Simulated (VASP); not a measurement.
# Tl (Fm-3m) in VASP: a series of runs

Runs on Tl. Level: PBE. Tasks: single point.

Everything below comes from runs of VASP 6.6.1. Logs are shortened: lines on timing, memory, paths and dates and some standing lists are left out, and cuts for length are marked.

### Step 1. The cell of the first run

Symmetry: Fm-3m, No. 225, cubic system. Conventional cell: a = 4.995 Å, b = 4.995 Å, c = 4.995 Å, α = 90.00°, β = 90.00°, γ = 90.00°. Within 4.6 Å of Tl (site symmetry m-3m) lie 12 Tl at 3.53 Å.

### Step 2. Single point, PBE

Contents of INCAR:

```
PREC = Accurate
ENCUT = 520
EDIFF = 1E-6
ISMEAR = -1
SIGMA = 0.08
LREAL = F
LASPH = T
NELM = 60
ALGO = Normal
ISIF = 2
LWAVE = F
LCHARG = F
GGA = PE
NBANDS = 12
```

Contents of KPOINTS:

```
regular mesh
0
Gamma
  14 14 14
```

Contents of POSCAR:

```
Tl
1.0
    0.0000000000      2.4975714861      2.4975714861
    2.4975714861      0.0000000000      2.4975714861
    2.4975714861      2.4975714861      0.0000000000
Tl
1
Direct
    0.0000000000      0.0000000000      0.0000000000
```

Potentials or basis: VASP PAW PBE potentials, release 64 (Tl_d).

Started as:

```console
cat potpaw_PBE.64/Tl_d/POTCAR > POTCAR
mpirun -np 1 vasp_std > vasp.out
```

OUTCAR:

```text
PREC = Accurate
   ENCUT = 520
   EDIFF = 1E-6
   ISMEAR = -1
   LREAL = F
   LASPH = T
   NELM = 60
   ISIF = 2
   GGA = PE

 ion  position               nearest neighbor table
   1  0.000  0.000  0.000-

  LATTYP: Found a face centered cubic cell.
 ALAT       =     4.9951429722

  Lattice vectors:

 A1 = (   0.0000000000,   2.4975714861,   2.4975714861)
 A2 = (   2.4975714861,   0.0000000000,   2.4975714861)
 A3 = (   2.4975714861,   2.4975714861,   0.0000000000)

Analysis of symmetry for initial positions (statically):
=====================================================================
 Subroutine PRICEL returns:
 Original cell was already a primitive cell.

 Routine SETGRP: Setting up the symmetry group for a
 face centered cubic supercell.

 Subroutine GETGRP returns: Found 48 space group operations
 (whereof 48 operations were pure point group operations)
 out of a pool of 48 trial point group operations.

The static configuration has the point symmetry O_h .

Analysis of symmetry for dynamics (positions and initial velocities):
=====================================================================
 Subroutine PRICEL returns:
 Original cell was already a primitive cell.

 Routine SETGRP: Setting up the symmetry group for a
 face centered cubic supercell.

 Subroutine GETGRP returns: Found 48 space group operations
 (whereof 48 operations were pure point group operations)
 out of a pool of 48 trial point group operations.

The dynamic configuration has the point symmetry O_h .

 Subroutine INISYM returns: Found 48 space group operations
 (whereof 48 operations are pure point group operations),
 and found     1 'primitive' translations

----------------------------------------------------------------------------------------

                                     Primitive cell

  volume of cell :      31.1590

  direct lattice vectors                    reciprocal lattice vectors
     0.000000000  2.497571486  2.497571486    -0.200194470  0.200194470  0.200194470
     2.497571486  0.000000000  2.497571486     0.200194470 -0.200194470  0.200194470
     2.497571486  2.497571486  0.000000000     0.200194470  0.200194470 -0.200194470

  length of vectors
     3.532099469  3.532099469  3.532099469     0.346746993  0.346746993  0.346746993

  position of ions in fractional coordinates (direct lattice)
     0.000000000  0.000000000  0.000000000

  ion indices of the primitive-cell ions
   primitive index   ion index
                 1           1

----------------------------------------------------------------------------------------

 KPOINTS: regular mesh

Automatic generation of k-mesh.
 Grid dimensions read from file:
 generate k-points for:   14   14   14

 Generating k-lattice:

  Cartesian coordinates                     Fractional coordinates (reciprocal lattice)
    -0.014299605  0.014299605  0.014299605     0.071428571  0.000000000  0.000000000
     0.014299605 -0.014299605  0.014299605     0.000000000  0.071428571  0.000000000
     0.014299605  0.014299605 -0.014299605     0.000000000  0.000000000  0.071428571

  Length of vectors
     0.024767642  0.024767642  0.024767642

  Shift w.r.t. Gamma in fractional coordinates (k-lattice)
     0.000000000  0.000000000  0.000000000

 Subroutine IBZKPT returns following result:
 ===========================================

 Found    104 irreducible k-points:

 Following reciprocal coordinates:
            Coordinates               Weight
  0.000000  0.000000  0.000000      1.000000
  0.071429  0.000000  0.000000      8.000000
  0.142857  0.000000  0.000000      8.000000
  0.214286  0.000000  0.000000      8.000000
  0.285714  0.000000  0.000000      8.000000
  0.357143  0.000000  0.000000      8.000000
[... 16 lines left out ...]
  0.214286  0.142857  0.000000     24.000000
  0.285714  0.142857  0.000000     24.000000
 [... further k-points ...]
   k-points           NKPTS =    104   k-points in BZ     NKDIM =    104   number of bands    NBANDS=     12
   number of dos      NEDOS =    301   number of ions     NIONS =      1
   total plane-waves  NPLWV =  21952
   dimension x,y,z NGX =    28 NGY =   28 NGZ =   28
   dimension x,y,z NGXF=    56 NGYF=   56 NGZF=   56
   ions per type =               1
   NGX,Y,Z   is equivalent  to a cutoff of  13.18, 13.18, 13.18 a.u.
   NGXF,Y,Z  is equivalent  to a cutoff of  26.36, 26.36, 26.36 a.u.
 SYSTEM =  unknown system
   PREC   = accura    normal or accurate (medium, high low for compatibility)
   ISTART =      0    job   : 0-new  1-cont  2-samecut
   ICHARG =      2    charge: 1-file 2-atom 10-const
   ISPIN  =      1    spin polarized calculation?
   LNONCOLLINEAR =      F non collinear calculations
   LSORBIT =      F    spin-orbit coupling
   LASPH  =      T    aspherical Exc in radial PAW
   ENCUT  =  520.0 eV  38.22 Ry    6.18 a.u.   6.57  6.57  6.57*2*pi/ulx,y,z
   NELM   =     60;   NELMIN=  2; NELMDL= -5     # of ELM steps
   EDIFF  = 0.1E-05   stopping-criterion for ELM
   LREAL  =      F    real-space projection
   EDIFFG = 0.1E-04   stopping-criterion for IOM
   NSW    =      0    number of steps for IOM
   IBRION =     -1    ionic relax: 0-MD 1-quasi-New 2-CG
   NFREE  =      0    steps in history (QN), initial steepest desc. (CG)
   ISIF   =      2    stress and relaxation
   ISYM   =      2    0-nonsym 1-usesym 2-fastsym
   POTIM  = 0.5000    time-step for ionic-motion
   TEBEG  =    0.0;   TEEND  =   0.0 temperature during run
   PSTRESS=    0.0 pullay stress
   NELECT =      13.0000    total number of electrons
   NUPDOWN=      -1.0000    fix difference up-down
   EMIN   =  10.00;   EMAX   =-10.00  energy-range for DOS
   EFERMI =   0.00;   METHOD = LEGACY
   ISMEAR =    -1;   SIGMA  =   0.08  broadening in eV -4-tet -1-fermi 0-gaus
   EFERMI_NEDOS =   21; number of points for ismear=-14 and -15
   IALGO  =     38    algorithm
   IMIX   =      4    mixing-type and parameters
     AMIX     =   0.40;   BMIX     =  1.00
     AMIX_MAG =   1.60;   BMIX_MAG =  1.00
  volume/ion in A,a.u.               =      31.16       210.27
  Fermi-wavevector in a.u.,A,eV,Ry     =   1.223286  2.311675 20.360149  1.496429
  Thomas-Fermi vector in A             =   2.358402
   LORBIT       =      0    0 simple, 1 ext, 2 COOP (PROOUT), +10 PAW based schemes
   GGA     = PE    functional components
   LHFCALC =     F    Hartree Fock is set to
   AEXX    =    0.0000 exact exchange contribution
   IVDW    =     0    specifies the selected vdW correction
   LEPSILON=     F    determine dielectric tensor
   LRPA    =     F    only Hartree local field effects (RPA)
 non-spin polarized calculation
  energy-cutoff  :      520.00
  volume of cell :       31.16
 maximum number of plane-waves:       872
 NGX is ok and might be reduce to    28
   NGX = 13   NGY = 13   NGZ = 13

 number of electron      13.0000002 magnetization

 Free energy of the ion-electron system (eV)
  ---------------------------------------------------
  ext. energy  EPLUGINS =         0.00000000
  ---------------------------------------------------
  free energy    TOTEN  =        -2.21289196 eV

  energy without entropy =       -2.19937485  energy(sigma->0) =       -2.20613340

 E-fermi :   5.6898     XC(G=0):  -9.7686

 val. band max:        5.6682685849   @ k =  -0.2857   0.5000   0.2143
 cond. band min:       5.7113625962   @ k =  -0.4286   0.3571   0.1429
 fundamental gap:      0.0430940113
 Fermi energy:         5.6897730554

 k-point     1 :       0.0000    0.0000    0.0000
  band No.  band energies     occupation
      1      -5.7983      2.00000
      2      -5.7983      2.00000
      3      -5.7983      2.00000
      4      -5.5775      2.00000
      5      -5.5775      2.00000
      6      -3.7751      2.00000
      7      15.2670      0.00000
      8      15.2670      0.00000
      9      15.2670      0.00000
     10      16.5297      0.00000
     11      19.0027      0.00000
     12      20.0085      0.00000

 k-point     2 :       0.0714    0.0000    0.0000
  band No.  band energies     occupation
      1      -5.8010      2.00000
      2      -5.7872      2.00000
      3      -5.7872      2.00000
      4      -5.5791      2.00000
      5      -5.5791      2.00000
      6      -3.6742      2.00000
      7      14.0401      0.00000
      8      15.1481      0.00000
      9      15.1481      0.00000
     10      16.4203      0.00000
     11      19.4296      0.00000
     12      20.2196      0.00000

 k-point     3 :       0.1429    0.0000    0.0000
  band No.  band energies     occupation
      1      -5.8122      2.00000
      2      -5.7617      2.00000
      3      -5.7617      2.00000
      4      -5.5770      2.00000
      5      -5.5770      2.00000
      6      -3.3669      2.00000
      7      11.8444      0.00000
      8      14.8405      0.00000
      9      14.8405      0.00000
     10      16.3051      0.00000
     11      19.6834      0.00000
     12      20.6303      0.00000
[... 286 lines left out ...]
 k-point    23 :       0.2143    0.1429    0.0000
  band No.  band energies     occupation
      1      -5.8708      2.00000
      2      -5.6946      2.00000
      3      -5.6818      2.00000
      4      -5.6558      2.00000
      5      -5.5200      2.00000
      6      -2.8540      2.00000
      7      11.1501      0.00000
      8      12.8786      0.00000
      9      13.3195      0.00000
     10      15.8355      0.00000
     11      16.6691      0.00000
     12      21.5685      0.00000

 k-point    24 :       0.2857    0.1429    0.0000
  band No.  band energies     occupation
      1      -5.8812      2.00000
      2      -5.7198      2.00000
      3      -5.6698      2.00000
      4      -5.6230      2.00000
      5      -5.4755      2.00000
      6      -2.2651      2.00000
      7       9.0458      0.00000
      8      12.4449      0.00000
      9      12.8464      0.00000
     10      15.5422      0.00000
     11      17.2627      0.00000
     12      21.3127      0.00000

 [... further k-points ...]

------------------------ aborting loop because EDIFF is reached ----------------------------------------

  FORCE on cell =-STRESS in cart. coord.  units (eV):
  Direction    XX          YY          ZZ          XY          YZ          ZX
  --------------------------------------------------------------------------------------
  -------------------------------------------------------------------------------------
  Total       -0.0071319     -0.0071319     -0.0071319      0.0000000      0.0000000      0.0000000
  in kB       -0.3667172     -0.3667172     -0.3667172      0.0000000      0.0000000      0.0000000
  external PRESSURE =      -0.3667172 kB  Pullay stress =       0.0000000 kB

 VOLUME and BASIS-vectors are now :
 -----------------------------------------------------------------------------
  energy-cutoff  :      520.00
  volume of cell :       31.16
      direct lattice vectors                 reciprocal lattice vectors
     0.000000000  2.497571486  2.497571486    -0.200194470  0.200194470  0.200194470
     2.497571486  0.000000000  2.497571486     0.200194470 -0.200194470  0.200194470
     2.497571486  2.497571486  0.000000000     0.200194470  0.200194470 -0.200194470

 POSITION                                       TOTAL-FORCE (eV/Angst)
 -----------------------------------------------------------------------------------
      0.00000      0.00000      0.00000         0.000000      0.000000      0.000000
 -----------------------------------------------------------------------------------
    total drift:                               -0.000000     -0.000000     -0.000000

  FREE ENERGIE OF THE ION-ELECTRON SYSTEM (eV)
  ---------------------------------------------------
  free  energy   TOTEN  =        -2.2128919551 eV

  energy  without entropy=       -2.1993748510  energy(sigma->0) =       -2.20613340
```

Wall time 67 s (1 thread of AMD EPYC 7R13, shared host); peak memory 0.15 GiB.

What came out:

```yaml
Free_energy: -2.2129 eV
Pressure: 0.0 GPa
```

Caveat: spin-orbit coupling is left out, which moves the levels of the heavy elements.

### Step 3. Single point, PBE (volume scaled by 1.03)

Edit INCAR of step 2 so:

```diff
@@ -7,3 +7,3 @@
 LASPH = T
-NELM = 60
+NELM = 80
 ALGO = Normal
```

KPOINTS is that of step 2.

Contents of POSCAR:

```
Tl
1.0
    0.0000000000      2.5223015249      2.5223015249
    2.5223015249      0.0000000000      2.5223015249
    2.5223015249      2.5223015249      0.0000000000
Tl
1
Direct
    0.0000000000      0.0000000000      0.0000000000
```

Potentials or basis: VASP PAW PBE potentials, release 64 (Tl_d).

Started as:

```console
cat potpaw_PBE.64/Tl_d/POTCAR > POTCAR
mpirun -np 1 vasp_std > vasp.out
```

Wall time 72 s (1 thread of AMD EPYC 7R13, shared host); peak memory 0.15 GiB.

It converged, with:

```yaml
Free_energy: -2.2109 eV
Pressure: -0.8 GPa
```

Levels at points of the mesh, in eV from the Fermi level:
```
           k point  band 2  band 3  band 4  band 5  band 6  band 7  band 8  band 9  band 10  band 11
(0.00, 0.00, 0.00)  -11.47  -11.47  -11.26  -11.26   -9.29    9.32    9.32    9.32    10.78    12.94
(0.50, 0.00, 0.00)  -11.46  -11.46  -11.08  -11.08   -5.33   -2.44    7.48    7.48    10.20    11.30
(0.50, 0.50, 0.00)  -11.63  -11.09  -11.03  -11.03   -3.87   -1.47    3.84    3.84     6.96     8.33
```

Caveat: spin-orbit coupling is left out, which moves the levels of the heavy elements.

### Step 4. Single point, PBE (volume scaled by 1.06)

Contents of INCAR:

```
PREC = Accurate ; ENCUT = 520
EDIFF = 1E-6 ; ISMEAR = -1
SIGMA = 0.08 ; LREAL = F
LASPH = T ; NELM = 80
ALGO = Normal ; ISIF = 2
LWAVE = F ; LCHARG = F
GGA = PE ; NBANDS = 12
```

Contents of KPOINTS:

```
Automatic mesh
0
Gamma
  14 14 14
```

Contents of POSCAR:

```
Tl
1.0
    0.0000000000      2.5465559121      2.5465559121
    2.5465559121      0.0000000000      2.5465559121
    2.5465559121      2.5465559121      0.0000000000
Tl
1
Direct
    0.0000000000      0.0000000000      0.0000000000
```

Started as:

```console
cat potpaw_PBE.64/Tl_d/POTCAR > POTCAR
mpirun -np 1 vasp_std > vasp.out
```

It took 64 s on 1 thread of AMD EPYC 7R13, shared host; peak memory 0.15 GiB.

It converged, with:

```yaml
Free_energy: -2.2051 eV
Pressure: -1.4 GPa
```

Levels at points of the mesh, in eV from the Fermi level:
```tsv
k point	band 3	band 4	band 5	band 6	band 7	band 8	band 9	band 10
(0.00, 0.00, 0.00)	-11.45	-11.26	-11.26	-9.13	9.08	9.08	9.08	10.72
(0.50, 0.00, 0.00)	-11.44	-11.09	-11.09	-5.34	-2.34	7.30	7.30	10.14
(0.50, 0.50, 0.00)	-11.10	-11.04	-11.04	-3.94	-1.40	3.77	3.77	6.83
```

Caveat: spin-orbit coupling is left out, which moves the levels of the heavy elements.

### Step 5. The runs side by side

```csv
cell,gap on the mesh (eV),pressure (GPa)
"a = 3.532 Å, angles 60.0°, 1 atom",none,0.0
"a = 3.567 Å, angles 60.0°, 1 atom",none,-0.8
"a = 3.601 Å, angles 60.0°, 1 atom",none,-1.4
```

Alike in all rows: task single point; level PBE; potentials or basis VASP PAW PBE potentials, release 64 (Tl_d); no spin polarisation; k mesh 14 × 14 × 14; cutoff (eV) 520; smearing fermi-dirac 0.08 eV.

Caveats: spin-orbit coupling is left out, which moves the levels of the heavy elements.

Total energies depend on the potentials used, so only differences within one code and one set of settings carry meaning.
